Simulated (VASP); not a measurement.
## CuF: single point with r2SCAN

The system is CuF.

```
Cu F
1.0
     3.50866    0.00000    0.00000
    -1.75433    3.03859    0.00000
     0.00000    0.00000    5.08252
Cu F
2 2
Direct
  0.33333 0.66667 0.25000
  0.66667 0.33333 0.75000
  0.66667 0.33333 0.25000
  0.33333 0.66667 0.75000
```

```json
{
  "Program": "VASP 6.6.1",
  "Task": "single point",
  "Functional": "r2SCAN",
  "Potentials or basis": "VASP PAW PBE potentials, release 64 (Cu, F)",
  "Cutoff": "520 eV",
  "k mesh": "12 × 12 × 6",
  "Occupations": "fermi-dirac, width 0.02 eV",
  "Spin": "no spin polarisation",
  "Dipole correction": "no",
  "Further INCAR settings": "ALGO = Normal; EDIFF = 1e-07; NBANDS = 26"
}
```

```
Pressure               : 0.2 GPa
Band gap on the k mesh : zero (bands 18 and 19 overlap by 0.04 eV)
```

Stress tensor (GPa, compression positive):
```
 0.44  0.00  0.00
 0.00  0.44  0.00
 0.00  0.00 -0.22
```

Levels at points of the mesh, in eV from the Fermi level:
```
           k point  band 15  band 16  band 17  band 18  band 19  band 20  band 21  band 22
(0.00, 0.00, 0.00)    -0.75    -0.01    -0.01     0.02     0.02     4.07     5.41    11.81
(0.50, 0.00, 0.00)    -0.80    -0.71    -0.66    -0.54     3.60     4.27     7.07     7.78
(0.00, 0.00, 0.50)     0.00     0.00     0.00     0.00     0.77     0.77     9.87     9.87
(0.50, 0.00, 0.50)    -0.59    -0.59    -0.56    -0.56     4.40     4.40     5.52     5.52
```

Run time: 3.3 min on 1 thread of Intel(R) Xeon(R) 6975P-C (Granite Rapids) (shared host), peak memory 0.24 GiB.

Caveat: semilocal functionals underestimate gaps, and a narrow one can read as zero; the PAW data sets were made with another functional, which shifts forces and pressure a little. With open d or f shells a metallic result of r2SCAN can be an artefact of self-interaction; +U or a hybrid may open a gap.
